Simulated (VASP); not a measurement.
# CuI (F-43m) in VASP: a series of runs

CuI is run at these levels: PBEsol; tasks: single point.

All numbers are computed with VASP 6.6.1; they aren't measurements. Logs are shortened: lines on timing, memory, paths and dates and some standing lists are left out, and cuts for length are marked.

### 1 The cell of the first run

The structure is cubic, space group F-43m (No. 216). Conventional cell: a = 5.939 Å, b = 5.939 Å, c = 5.939 Å, α = 90.00°, β = 90.00°, γ = 90.00°. Within 3.4 Å of Cu (site symmetry -43m) lie 4 I at 2.57 Å. I (site symmetry -43m) has 4 Cu at 2.57 Å within 3.4 Å.

### 2 Single point, PBEsol

Contents of INCAR:

```
PREC = Accurate
ENCUT = 600
EDIFF = 1E-6
ISMEAR = 0
SIGMA = 0.02
LREAL = False
LASPH = True
NELM = 120
ALGO = Normal
ISIF = 2
LWAVE = False
LCHARG = False
GGA = PS
NBANDS = 16
GGA_COMPAT = False
```

Contents of KPOINTS:

```
Automatic mesh
0
Gamma
  8 8 8
```

Contents of POSCAR:

```
CuI
1.0
    0.0000000000      2.9693172459      2.9693172459
    2.9693172459      0.0000000000      2.9693172459
    2.9693172459      2.9693172459      0.0000000000
Cu I
1 1
Direct
    0.0000000000      0.0000000000      0.0000000000
    0.2500000000      0.2500000000      0.2500000000
```

Potentials or basis: VASP PAW PBE potentials, release 64 (Cu, I).

The run is started by

```
cat potpaw_PBE.64/Cu/POTCAR potpaw_PBE.64/I/POTCAR > POTCAR
mpirun -np 1 vasp_std > vasp.out
```

OUTCAR:

```text
PREC = Accurate
   ENCUT = 600
   EDIFF = 1E-6
   ISMEAR = 0
   LREAL = False
   LASPH = True
   NELM = 120
   ISIF = 2
   GGA = PS

 ion  position               nearest neighbor table
   1  0.000  0.000  0.000-   2 2.57   2 2.57   2 2.57   2 2.57
   2  0.250  0.250  0.250-   1 2.57   1 2.57   1 2.57   1 2.57

  LATTYP: Found a face centered cubic cell.
 ALAT       =     5.9386344918

  Lattice vectors:

 A1 = (   0.0000000000,   2.9693172459,   2.9693172459)
 A2 = (   2.9693172459,   0.0000000000,   2.9693172459)
 A3 = (   2.9693172459,   2.9693172459,   0.0000000000)

Analysis of symmetry for initial positions (statically):
=====================================================================
 Subroutine PRICEL returns:
 Original cell was already a primitive cell.

 Routine SETGRP: Setting up the symmetry group for a
 face centered cubic supercell.

 Subroutine GETGRP returns: Found 24 space group operations
 (whereof 24 operations were pure point group operations)
 out of a pool of 48 trial point group operations.

The static configuration has the point symmetry T_d .

Analysis of symmetry for dynamics (positions and initial velocities):
=====================================================================
 Subroutine PRICEL returns:
 Original cell was already a primitive cell.

 Routine SETGRP: Setting up the symmetry group for a
 face centered cubic supercell.

 Subroutine GETGRP returns: Found 24 space group operations
 (whereof 24 operations were pure point group operations)
 out of a pool of 48 trial point group operations.

The dynamic configuration has the point symmetry T_d .

 Subroutine INISYM returns: Found 24 space group operations
 (whereof 24 operations are pure point group operations),
 and found     1 'primitive' translations

----------------------------------------------------------------------------------------

                                     Primitive cell

  volume of cell :      52.3600

  direct lattice vectors                    reciprocal lattice vectors
     0.000000000  2.969317246  2.969317246    -0.168388878  0.168388878  0.168388878
     2.969317246  0.000000000  2.969317246     0.168388878 -0.168388878  0.168388878
     2.969317246  2.969317246  0.000000000     0.168388878  0.168388878 -0.168388878

  length of vectors
     4.199248720  4.199248720  4.199248720     0.291658092  0.291658092  0.291658092

  position of ions in fractional coordinates (direct lattice)
     0.000000000  0.000000000  0.000000000
     0.250000000  0.250000000  0.250000000

  ion indices of the primitive-cell ions
   primitive index   ion index
                 1           1
                 2           2

----------------------------------------------------------------------------------------

 KPOINTS: Automatic mesh

Automatic generation of k-mesh.
 Grid dimensions read from file:
 generate k-points for:    8    8    8

 Generating k-lattice:

  Cartesian coordinates                     Fractional coordinates (reciprocal lattice)
    -0.021048610  0.021048610  0.021048610     0.125000000  0.000000000  0.000000000
     0.021048610 -0.021048610  0.021048610     0.000000000  0.125000000  0.000000000
     0.021048610  0.021048610 -0.021048610     0.000000000  0.000000000  0.125000000

  Length of vectors
     0.036457262  0.036457262  0.036457262

  Shift w.r.t. Gamma in fractional coordinates (k-lattice)
     0.000000000  0.000000000  0.000000000

 Subroutine IBZKPT returns following result:
 ===========================================

 Found     29 irreducible k-points:

 Following reciprocal coordinates:
            Coordinates               Weight
  0.000000  0.000000  0.000000      1.000000
  0.125000  0.000000  0.000000      8.000000
  0.250000  0.000000  0.000000      8.000000
  0.375000  0.000000  0.000000      8.000000
  0.500000  0.000000  0.000000      4.000000
  0.125000  0.125000  0.000000      6.000000
[... 16 lines left out ...]
  0.500000  0.250000  0.125000     48.000000
 -0.375000  0.250000  0.125000     24.000000
 [... further k-points ...]
   k-points           NKPTS =     29   k-points in BZ     NKDIM =     29   number of bands    NBANDS=     16
   number of dos      NEDOS =    301   number of ions     NIONS =      2
   total plane-waves  NPLWV =  46656
   dimension x,y,z NGX =    36 NGY =   36 NGZ =   36
   dimension x,y,z NGXF=    72 NGYF=   72 NGZF=   72
   ions per type =               1   1
   NGX,Y,Z   is equivalent  to a cutoff of  14.25, 14.25, 14.25 a.u.
   NGXF,Y,Z  is equivalent  to a cutoff of  28.50, 28.50, 28.50 a.u.
 SYSTEM =  unknown system
   PREC   = accura    normal or accurate (medium, high low for compatibility)
   ISTART =      0    job   : 0-new  1-cont  2-samecut
   ICHARG =      2    charge: 1-file 2-atom 10-const
   ISPIN  =      1    spin polarized calculation?
   LNONCOLLINEAR =      F non collinear calculations
   LSORBIT =      F    spin-orbit coupling
   LASPH  =      T    aspherical Exc in radial PAW
   ENCUT  =  600.0 eV  44.10 Ry    6.64 a.u.   8.39  8.39  8.39*2*pi/ulx,y,z
   NELM   =    120;   NELMIN=  2; NELMDL= -5     # of ELM steps
   EDIFF  = 0.1E-05   stopping-criterion for ELM
   LREAL  =      F    real-space projection
   EDIFFG = 0.1E-04   stopping-criterion for IOM
   NSW    =      0    number of steps for IOM
   IBRION =     -1    ionic relax: 0-MD 1-quasi-New 2-CG
   NFREE  =      0    steps in history (QN), initial steepest desc. (CG)
   ISIF   =      2    stress and relaxation
   ISYM   =      2    0-nonsym 1-usesym 2-fastsym
   POTIM  = 0.5000    time-step for ionic-motion
   TEBEG  =    0.0;   TEEND  =   0.0 temperature during run
   PSTRESS=    0.0 pullay stress
   NELECT =      18.0000    total number of electrons
   NUPDOWN=      -1.0000    fix difference up-down
   EMIN   =  10.00;   EMAX   =-10.00  energy-range for DOS
   EFERMI =   0.00;   METHOD = LEGACY
   ISMEAR =     0;   SIGMA  =   0.02  broadening in eV -4-tet -1-fermi 0-gaus
   EFERMI_NEDOS =   21; number of points for ismear=-14 and -15
   IALGO  =     38    algorithm
   IMIX   =      4    mixing-type and parameters
     AMIX     =   0.40;   BMIX     =  1.00
     AMIX_MAG =   1.60;   BMIX_MAG =  1.00
  volume/ion in A,a.u.               =      26.18       176.67
  Fermi-wavevector in a.u.,A,eV,Ry     =   1.146830  2.167195 17.894643  1.315219
  Thomas-Fermi vector in A             =   2.283513
   LORBIT       =      0    0 simple, 1 ext, 2 COOP (PROOUT), +10 PAW based schemes
   GGA     = PS    functional components
   LHFCALC =     F    Hartree Fock is set to
   AEXX    =    0.0000 exact exchange contribution
   IVDW    =     0    specifies the selected vdW correction
   LEPSILON=     F    determine dielectric tensor
   LRPA    =     F    only Hartree local field effects (RPA)
 non-spin polarized calculation
 Gauss-broadening in eV      SIGMA  =   0.02
  energy-cutoff  :      600.00
  volume of cell :       52.36
 maximum number of plane-waves:      1807
 NGX is ok and might be reduce to    36

 number of electron      17.9999992 magnetization

 Free energy of the ion-electron system (eV)
  ---------------------------------------------------
  ext. energy  EPLUGINS =         0.00000000
  ---------------------------------------------------
  free energy    TOTEN  =        -6.32064768 eV

  energy without entropy =       -6.32064768  energy(sigma->0) =       -6.32064768

 E-fermi :   5.0791     XC(G=0):  -9.4291

 val. band max:        4.9745175798   @ k =   0.0000   0.0000   0.0000
 cond. band min:       6.1730351894   @ k =   0.0000   0.0000   0.0000
 fundamental gap:      1.1985176095
 Fermi energy:         5.0790521272

 k-point     1 :       0.0000    0.0000    0.0000
  band No.  band energies     occupation
      1      -9.3933      2.00000
      2       1.0353      2.00000
      3       1.0353      2.00000
      4       1.0353      2.00000
      5       2.8269      2.00000
      6       2.8269      2.00000
[... 8 lines left out ...]
     15      14.6656      0.00000
     16      14.6656      0.00000

 k-point     2 :       0.1250    0.0000    0.0000
  band No.  band energies     occupation
      1      -9.3091      2.00000
      2       0.7336      2.00000
      3       1.0440      2.00000
      4       1.0440      2.00000
      5       2.8195      2.00000
      6       2.8195      2.00000
[... 8 lines left out ...]
     15      13.9083      0.00000
     16      13.9083      0.00000

 k-point     3 :       0.2500    0.0000    0.0000
  band No.  band energies     occupation
      1      -9.0917      2.00000
      2      -0.0002      2.00000
      3       1.0613      2.00000
      4       1.0613      2.00000
      5       2.8155      2.00000
      6       2.8155      2.00000
[... 8 lines left out ...]
     15      13.6976      0.00000
     16      13.7655      0.00000

 k-point     4 :       0.3750    0.0000    0.0000
  band No.  band energies     occupation
      1      -8.8500      2.00000
      2      -0.7281      2.00000
      3       1.0725      2.00000
      4       1.0725      2.00000
      5       2.8373      2.00000
      6       2.8373      2.00000
[... 8 lines left out ...]
     15      14.6837      0.00000
     16      14.6837      0.00000
[... 324 lines left out ...]
 k-point    22 :       0.3750    0.2500    0.1250
  band No.  band energies     occupation
      1      -8.9221      2.00000
      2      -0.2087      2.00000
      3       0.8229      2.00000
      4       1.0535      2.00000
      5       2.7459      2.00000
      6       2.8674      2.00000
[... 8 lines left out ...]
     15      15.3770      0.00000
     16      16.3929      0.00000

 k-point    23 :       0.5000    0.2500    0.1250
  band No.  band energies     occupation
      1      -8.7203      2.00000
      2      -0.5763      2.00000
      3       0.5831      2.00000
      4       1.0449      2.00000
      5       2.7723      2.00000
      6       2.8424      2.00000
[... 8 lines left out ...]
     15      15.7187      0.00000
     16      16.5249      0.00000

 k-point    24 :      -0.3750    0.2500    0.1250
  band No.  band energies     occupation
      1      -8.6309      2.00000
      2      -0.7364      2.00000
      3       0.4775      2.00000
      4       1.0336      2.00000
      5       2.7517      2.00000
      6       2.8377      2.00000
[... 8 lines left out ...]
     15      15.7527      0.00000
     16      16.4352      0.00000

 [... further k-points ...]
[... 5 lines left out ...]
  --------------------------------------------------------------------------------------
  -------------------------------------------------------------------------------------
  Total        0.1575843      0.1575843      0.1575843      0.0000000      0.0000000     -0.0000000
  in kB        4.8219618      4.8219618      4.8219618      0.0000000      0.0000000     -0.0000000
  external PRESSURE =       4.8219618 kB  Pullay stress =       0.0000000 kB

 VOLUME and BASIS-vectors are now :
 -----------------------------------------------------------------------------
  energy-cutoff  :      600.00
  volume of cell :       52.36
      direct lattice vectors                 reciprocal lattice vectors
     0.000000000  2.969317246  2.969317246    -0.168388878  0.168388878  0.168388878
     2.969317246  0.000000000  2.969317246     0.168388878 -0.168388878  0.168388878
     2.969317246  2.969317246  0.000000000     0.168388878  0.168388878 -0.168388878

 POSITION                                       TOTAL-FORCE (eV/Angst)
 -----------------------------------------------------------------------------------
      0.00000      0.00000      0.00000         0.000000      0.000000      0.000000
      1.48466      1.48466      1.48466        -0.000000     -0.000000     -0.000000
 -----------------------------------------------------------------------------------
    total drift:                                0.000000      0.000000      0.000000

  FREE ENERGIE OF THE ION-ELECTRON SYSTEM (eV)
  ---------------------------------------------------
  free  energy   TOTEN  =        -6.3206476752 eV

  energy  without entropy=       -6.3206476752  energy(sigma->0) =       -6.32064768
```

It took 19 s on 1 thread of Intel Xeon Platinum 8488C (Sapphire Rapids), shared host; peak memory 0.21 GiB.

What came out:

| Property | Result |
| --- | --- |
| Free energy | -6.3206 eV |
| Pressure | 0.5 GPa |
| Band gap on the k mesh | 1.20 eV |

Levels at points of the mesh, in eV from the valence-band top:
```tsv
k point	band 7	band 8	band 9	band 10	band 11	band 12
(0.00, 0.00, 0.00)	0.00	0.00	0.00	1.20	4.76	4.76
(0.50, 0.00, 0.00)	-2.07	-0.82	-0.82	2.13	5.31	5.31
(0.50, 0.50, 0.00)	-2.05	-1.75	-1.75	2.48	2.81	9.52
```

Caveat: the PAW data sets were made with another functional, which shifts forces and pressure a little; spin-orbit coupling is left out, which moves the levels of the heavy elements.

### 3 Single point, PBEsol

Contents of INCAR:

```
SYSTEM = CuI
ALGO = Normal ; EDIFF = 1E-6
ENCUT = 600 ; GGA = PS
GGA_COMPAT = .FALSE. ; ISIF = 2
ISMEAR = 0 ; LASPH = .TRUE.
LCHARG = .TRUE. ; LELF = .TRUE.
LREAL = .FALSE. ; LVHAR = .TRUE.
LWAVE = .FALSE. ; NBANDS = 16
NELM = 120 ; PREC = Accurate
SIGMA = 0.02
```

Contents of KPOINTS:

```
k-points
0
G
  8 8 8
  0 0 0
```

POSCAR is that of step 2.

Potentials or basis: VASP PAW PBE potentials, release 64 (Cu, I).

The run is started by

```
cat potpaw_PBE.64/Cu/POTCAR potpaw_PBE.64/I/POTCAR > POTCAR
mpirun -np 1 vasp_std > vasp.out
```

Wall time 20 s (1 thread of Intel Xeon Platinum 8488C (Sapphire Rapids), shared host); peak memory 0.22 GiB.

It converged, with:

```yaml
Free_energy: -6.3206 eV
Pressure: 0.5 GPa
Band_gap_on_the_k_mesh: 1.20 eV
```

Levels at points of the mesh, in eV from the valence-band top:
| k point | band 7 | band 8 | band 9 | band 10 | band 11 | band 12 |
| --- | --- | --- | --- | --- | --- | --- |
| (0.00, 0.00, 0.00) | 0.00 | 0.00 | 0.00 | 1.20 | 4.76 | 4.76 |
| (0.50, 0.00, 0.00) | -2.07 | -0.82 | -0.82 | 2.13 | 5.31 | 5.31 |
| (0.50, 0.50, 0.00) | -2.05 | -1.75 | -1.75 | 2.48 | 2.81 | 9.52 |

Caveat: the PAW data sets were made with another functional, which shifts forces and pressure a little; spin-orbit coupling is left out, which moves the levels of the heavy elements.
